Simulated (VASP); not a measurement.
# H2W12CCl2 in VASP: single point with PBE+D3(BJ)

Aim: the single point of H2W12CCl2 with PBE+D3(BJ).

Everything below comes from runs of VASP 6.6.1. Logs are shortened: lines on timing, memory, paths and dates and some standing lists are left out, and cuts for length are marked.

**1. The cell of the first run**

The cell holds a slab with vacuum, 17 atoms: a = 5.472 Å, b = 5.472 Å, c = 25.371 Å, α = 90.00°, β = 90.00°, γ = 109.47°.

**2. Single point, PBE+D3(BJ)**

File INCAR:

```
SYSTEM = H2W12CCl2
  PREC = Accurate
  ENCUT = 520
  EDIFF = 1E-6
  ISMEAR = 0
  SIGMA = 0.1
  LREAL = Auto
  LASPH = .TRUE.
  NELM = 60
  ALGO = Normal
  ISIF = 2
  LWAVE = .FALSE.
  LCHARG = .FALSE.
  LDIPOL = .TRUE.
  IDIPOL = 3
  DIPOL = 0.5 0.5 0.465
  GGA = PE
  IVDW = 12
  NBANDS = 108
```

File KPOINTS:

```
regular mesh
0
G
  4 4 1
  0 0 0
```

File POSCAR:

```
H2W12CCl2
1.0
    5.4721979616      0.0000000000      0.0000000000
   -1.8240659872      5.1592377156      0.0000000000
    0.0000000000      0.0000000000     25.3714309258
W Cl C H
12 2 1 2
Direct
    0.2500000000      0.2500000000      0.3153152861
    0.2500000000      0.7500000000      0.3153152861
    0.7500000000      0.2500000000      0.3153152861
    0.7500000000      0.7500000000      0.3153152861
    0.5021419659      0.4991619844      0.4014217671
    0.5009973146     -0.0030631435      0.4011789467
   -0.0009003687      0.5011810830      0.4013087870
   -0.0013577576      0.0021044674      0.4013411952
    0.7486250410      0.7547331833      0.4896847241
    0.7506378563      0.2460913857      0.4899424425
    0.2535252085      0.7496028309      0.4863911585
    0.2489158103      0.2496216486      0.4856802174
    0.4899954112      0.6332598999      0.6658853819
    0.7974642992      0.5129913986      0.5714797332
    0.4805258182      0.4016232737      0.6182965233
    0.4842942338      0.2193242335      0.6352070891
    0.3289142868      0.3854425961      0.5886977513
```

Potentials or basis: VASP PAW PBE potentials, release 64 (W_sv, Cl, C, H).

On the command line:

```
$ cat potpaw_PBE.64/W_sv/POTCAR potpaw_PBE.64/Cl/POTCAR potpaw_PBE.64/C/POTCAR potpaw_PBE.64/H/POTCAR > POTCAR
$ mpirun -np 1 vasp_std > vasp.out
```

OUTCAR:

```text
SYSTEM = H2W12CCl2
   PREC = Accurate
   ENCUT = 520
   EDIFF = 1E-6
   ISMEAR = 0
   LREAL = Auto
   LASPH = .TRUE.
   NELM = 60
   ISIF = 2
   GGA = PE
   IVDW = 12
 IVDW          = 12

 ion  position               nearest neighbor table
   1  0.250  0.250  0.315-   8 2.69   5 2.70   3 2.74   3 2.74   2 2.74   2 2.74   7 3.13   6 3.13
                             4 3.16   4 3.16
   2  0.250  0.750  0.315-   6 2.69   7 2.69   4 2.74   4 2.74   1 2.74   1 2.74   5 3.13   8 3.13
                             3 3.16   3 3.16
   3  0.750  0.250  0.315-   7 2.69   6 2.69   1 2.74   1 2.74   4 2.74   4 2.74   8 3.11   5 3.12
                             2 3.16   2 3.16
   4  0.750  0.750  0.315-   5 2.69   8 2.70   2 2.74   2 2.74   3 2.74   3 2.74   6 3.11   7 3.12
                             1 3.16   1 3.16
   5  0.502  0.499  0.401-  12 2.66   4 2.69   1 2.70   7 2.72   6 2.73   9 2.74   6 2.75   7 2.76
                            11 3.10   3 3.12   2 3.13   8 3.16   8 3.16  10 3.17
   6  0.501  0.997  0.401-  11 2.67   2 2.69   3 2.69   8 2.71   5 2.73   5 2.75  10 2.75   8 2.76
                             4 3.11  12 3.11   1 3.13   9 3.14   7 3.15   7 3.17
   7  0.999  0.501  0.401-  11 2.68   2 2.69   3 2.69   5 2.72   8 2.73   8 2.74  10 2.75   5 2.76
                            12 3.10   4 3.12   1 3.13   6 3.15   6 3.17   9 3.18
   8  0.999  0.002  0.401-  12 2.66   1 2.69   4 2.70   6 2.71   7 2.73   9 2.74   7 2.74   6 2.76
                             3 3.11  11 3.13   2 3.13  10 3.14   5 3.16   5 3.16
   9  0.749  0.755  0.490-  14 2.52  10 2.69  11 2.70   8 2.74   5 2.74  11 2.77  10 2.79   6 3.14
                            12 3.15  12 3.18   7 3.18
  10  0.751  0.246  0.490-  14 2.50   9 2.69  12 2.72   6 2.75  12 2.75   7 2.75   9 2.79  11 3.14
                             8 3.14   5 3.17  11 3.18
  11  0.254  0.750  0.486-   6 2.67   7 2.68   9 2.70  12 2.73  12 2.74   9 2.77   5 3.10   8 3.13
                            10 3.14  10 3.18
  12  0.249  0.250  0.486-   8 2.66   5 2.66  10 2.72  11 2.73  11 2.74  10 2.75   7 3.10   6 3.11
                             9 3.15   9 3.18
  13  0.490  0.633  0.666-  15 1.74
  14  0.797  0.513  0.571-  15 2.02  10 2.50   9 2.52
  15  0.481  0.402  0.618-  16 1.09  17 1.10  13 1.74  14 2.02
  16  0.484  0.219  0.635-  15 1.09
  17  0.329  0.385  0.589-  15 1.10

  LATTYP: Found a base centered orthorhombic cell.
 ALAT       =     6.3187499324
 B/A-ratio  =     1.4142135624
 C/A-ratio  =     4.0152611192

  Lattice vectors:

 A1 = (   5.4721979616,   0.0000000000,   0.0000000000)
 A2 = (  -1.8240659872,   5.1592377156,   0.0000000000)
 A3 = (   0.0000000000,   0.0000000000,  25.3714309258)

Analysis of symmetry for initial positions (statically):
=====================================================================
 Subroutine PRICEL returns:
 Original cell was already a primitive cell.

 Routine SETGRP: Setting up the symmetry group for a
 base centered orthorhombic supercell.

 Subroutine GETGRP returns: Found  1 space group operations
 (whereof  1 operations were pure point group operations)
 out of a pool of  8 trial point group operations.

The static configuration has the point symmetry C_1 .

Analysis of symmetry for dynamics (positions and initial velocities):
=====================================================================
 Subroutine PRICEL returns:
 Original cell was already a primitive cell.

 Routine SETGRP: Setting up the symmetry group for a
 base centered orthorhombic supercell.

 Subroutine GETGRP returns: Found  1 space group operations
 (whereof  1 operations were pure point group operations)
 out of a pool of  8 trial point group operations.

The dynamic configuration has the point symmetry C_1 .

 Subroutine INISYM returns: Found  1 space group operations
 (whereof  1 operations are pure point group operations),
 and found     1 'primitive' translations

----------------------------------------------------------------------------------------

                                     Primitive cell

  volume of cell :     716.2956

  direct lattice vectors                    reciprocal lattice vectors
     5.472197962  0.000000000  0.000000000     0.182741927  0.064609028  0.000000000
    -1.824065987  5.159237716  0.000000000     0.000000000  0.193827084  0.000000000
     0.000000000  0.000000000 25.371430926     0.000000000  0.000000000  0.039414411

  length of vectors
     5.472197962  5.472197962 25.371430926     0.193827084  0.193827084  0.039414411

  position of ions in fractional coordinates (direct lattice)
     0.250000000  0.250000000  0.315315286
[... 50 lines left out ...]
     0.000000000  0.000000000  0.039414411     0.000000000  0.000000000  1.000000000

  Length of vectors
     0.048456771  0.048456771  0.039414411

  Shift w.r.t. Gamma in fractional coordinates (k-lattice)
     0.000000000  0.000000000  0.000000000

 Subroutine IBZKPT returns following result:
 ===========================================

 Found     10 irreducible k-points:

 Following reciprocal coordinates:
            Coordinates               Weight
  0.000000  0.000000  0.000000      1.000000
  0.250000  0.000000  0.000000      2.000000
  0.000000  0.250000  0.000000      2.000000
  0.500000  0.000000  0.000000      1.000000
  0.000000  0.500000  0.000000      1.000000
  0.250000  0.250000  0.000000      2.000000
  0.500000  0.250000  0.000000      2.000000
  0.250000  0.500000  0.000000      2.000000
 -0.250000  0.250000  0.000000      2.000000
  0.500000  0.500000  0.000000      1.000000
   k-points           NKPTS =     10   k-points in BZ     NKDIM =     10   number of bands    NBANDS=    108
   number of dos      NEDOS =    301   number of ions     NIONS =     17
   total plane-waves  NPLWV = 338688
   dimension x,y,z NGX =    42 NGY =   42 NGZ =  192
   dimension x,y,z NGXF=    84 NGYF=   84 NGZF=  384
   ions per type =              12   2   1   2
   NGX,Y,Z   is equivalent  to a cutoff of  12.76, 12.76, 12.58 a.u.
   NGXF,Y,Z  is equivalent  to a cutoff of  25.52, 25.52, 25.16 a.u.
 SYSTEM =  H2W12CCl2
   PREC   = accura    normal or accurate (medium, high low for compatibility)
   ISTART =      0    job   : 0-new  1-cont  2-samecut
   ICHARG =      2    charge: 1-file 2-atom 10-const
   ISPIN  =      1    spin polarized calculation?
   LNONCOLLINEAR =      F non collinear calculations
   LSORBIT =      F    spin-orbit coupling
   LASPH  =      T    aspherical Exc in radial PAW
   ENCUT  =  520.0 eV  38.22 Ry    6.18 a.u.  10.17 10.17 47.17*2*pi/ulx,y,z
   NELM   =     60;   NELMIN=  2; NELMDL= -5     # of ELM steps
   EDIFF  = 0.1E-05   stopping-criterion for ELM
   LREAL  =      T    real-space projection
   EDIFFG = 0.1E-04   stopping-criterion for IOM
   NSW    =      0    number of steps for IOM
[... 5 lines left out ...]
   TEBEG  =    0.0;   TEEND  =   0.0 temperature during run
   PSTRESS=    0.0 pullay stress
   NELECT =     188.0000    total number of electrons
   NUPDOWN=      -1.0000    fix difference up-down
   EMIN   =  10.00;   EMAX   =-10.00  energy-range for DOS
   EFERMI =   0.00;   METHOD = LEGACY
   ISMEAR =     0;   SIGMA  =   0.10  broadening in eV -4-tet -1-fermi 0-gaus
   EFERMI_NEDOS =   21; number of points for ismear=-14 and -15
   IALGO  =     38    algorithm
   IMIX   =      4    mixing-type and parameters
     AMIX     =   0.40;   BMIX     =  1.00
     AMIX_MAG =   1.60;   BMIX_MAG =  1.00
  volume/ion in A,a.u.               =      42.14       284.34
  Fermi-wavevector in a.u.,A,eV,Ry     =   1.048166  1.980746 14.948064  1.098652
  Thomas-Fermi vector in A             =   2.183076
   LORBIT       =      0    0 simple, 1 ext, 2 COOP (PROOUT), +10 PAW based schemes
   GGA     = PE    functional components
   LHFCALC =     F    Hartree Fock is set to
   AEXX    =    0.0000 exact exchange contribution
   IVDW    =    12    specifies the selected vdW correction
   LEPSILON=     F    determine dielectric tensor
   LRPA    =     F    only Hartree local field effects (RPA)
 non-spin polarized calculation
 Gauss-broadening in eV      SIGMA  =   0.10
  energy-cutoff  :      520.00
  volume of cell :      716.30
 maximum number of plane-waves:     19340
 NGX is ok and might be reduce to    42

 dipolmoment           0.000000      0.000000      0.192151 electrons x Angstroem

 number of electron     188.0000020 magnetization

 dipolmoment           0.000000      0.000000     -0.150096 electrons x Angstroem

 Free energy of the ion-electron system (eV)
  ---------------------------------------------------
  ext. energy  EPLUGINS =         0.00000000
  ---------------------------------------------------
  free energy    TOTEN  =      -164.80207764 eV

  energy without entropy =     -164.75683631  energy(sigma->0) =     -164.77945698

 E-fermi :   0.6242     XC(G=0):  -5.2906

 val. band max:        0.6012182039   @ k =  -0.2500   0.2500   0.0000
 cond. band min:       0.6541723211   @ k =   0.2500   0.0000   0.0000
 fundamental gap:      0.0529541172
 Fermi energy:         0.6242464170

 k-point     1 :       0.0000    0.0000    0.0000
  band No.  band energies     occupation
      1     -73.4828      2.00000
      2     -73.4041      2.00000
      3     -73.3870      2.00000
      4     -73.3843      2.00000
      5     -73.3577      2.00000
      6     -73.3357      2.00000
[... 1079 lines left out ...]
    105       1.6434      0.00000
    106       1.7836      0.00000
 [bands above 106 left out]

------------------------ aborting loop because EDIFF is reached ----------------------------------------

 vacuum level on the upper side and lower side of the slab       (xc-potential included)        -0.667         0.260

 Edisp (eV)   -6.05981

 E8    (eV) :    -3.1206

  FORCE on cell =-STRESS in cart. coord.  units (eV):
  Direction    XX          YY          ZZ          XY          YZ          ZX
  --------------------------------------------------------------------------------------
  -------------------------------------------------------------------------------------
  Total     -10.60210   -13.38245     0.39567    -2.27811    -0.13336     0.04251
  in kB     -23.71430   -29.93325     0.88502    -5.09557    -0.29829     0.09509
  external pressure =      -17.59 kB  Pullay stress =        0.00 kB

 VOLUME and BASIS-vectors are now :
 -----------------------------------------------------------------------------
  energy-cutoff  :      520.00
  volume of cell :      716.30
      direct lattice vectors                 reciprocal lattice vectors
     5.472197962  0.000000000  0.000000000     0.182741927  0.064609028  0.000000000
    -1.824065987  5.159237716  0.000000000     0.000000000  0.193827084  0.000000000
     0.000000000  0.000000000 25.371430926     0.000000000  0.000000000  0.039414411

 POSITION                                       TOTAL-FORCE (eV/Angst)
 -----------------------------------------------------------------------------------
      0.91203      1.28981      8.00000        -0.023295     -0.075195      0.030120
      0.00000      3.86943      8.00000         0.005699      0.102339      0.055907
      3.64813      1.28981      8.00000        -0.079415      0.034298     -0.103167
      2.73610      3.86943      8.00000         0.097570     -0.057547     -0.129111
      1.83732      2.57530     10.18464         0.006981     -0.000999     -0.005687
      0.92308      5.14343     10.17848        -0.000113     -0.000232     -0.000655
[... 9 lines left out ...]
      2.25009      1.13155     16.11611         0.017741     -0.022034      0.008177
      1.09681      1.98859     14.93610        -0.014289      0.000253     -0.009511
 -----------------------------------------------------------------------------------
    total drift:                                0.005724      0.004480     -0.010267

  FREE ENERGIE OF THE ION-ELECTRON SYSTEM (eV)
  ---------------------------------------------------
  free  energy   TOTEN  =      -170.8618836009 eV

  energy  without entropy=     -170.8166422678  energy(sigma->0) =     -170.83926293

 vacuum level on the upper side and lower side of the slab         4.315         5.265
```

Wall time 77 min (1 thread of Intel Xeon 8259CL, shared host); peak memory 1 GiB.

Results:

```yaml
Free_energy: -170.8619 eV
Largest_force: 0.172 eV/Å
Band_gap_on_the_k_mesh: zero (bands 94 and 95 overlap by 1.32 eV)
Dispersion_energy_per_atom: -0.356 eV
```

Forces on the atoms (eV/Å):
```
W   -0.023 -0.075  0.030
W    0.006  0.102  0.056
W   -0.079  0.034 -0.103
W    0.098 -0.058 -0.129
W    0.007 -0.001 -0.006
W    0.000  0.000 -0.001
W    0.002  0.003  0.003
W   -0.004  0.001  0.004
W   -0.009 -0.004  0.017
W    0.002 -0.012  0.006
W    0.000  0.009  0.041
W   -0.004  0.004  0.038
Cl   0.024 -0.079 -0.080
Cl   0.000 -0.009  0.054
C   -0.022  0.106  0.071
H    0.018 -0.022  0.008
H   -0.014  0.000 -0.010
```

Levels at points of the mesh, in eV from the Fermi level:
```
           k point  band 92  band 93  band 94  band 95  band 96  band 97
(0.00, 0.00, 0.00)     0.40     0.66     0.78     1.00     1.36     1.49
(0.50, 0.00, 0.00)    -0.82    -0.78    -0.55     0.08     0.40     0.42
(0.00, 0.50, 0.00)    -0.79    -0.77    -0.58     0.24     0.41     0.50
(0.50, 0.50, 0.00)    -0.71    -0.66    -0.61    -0.54    -0.30    -0.08
```

Caveat: spin-orbit coupling is left out, which moves the levels of the heavy elements.

The gap in the log of VASP goes by the Fermi energy; the results here count the filled bands.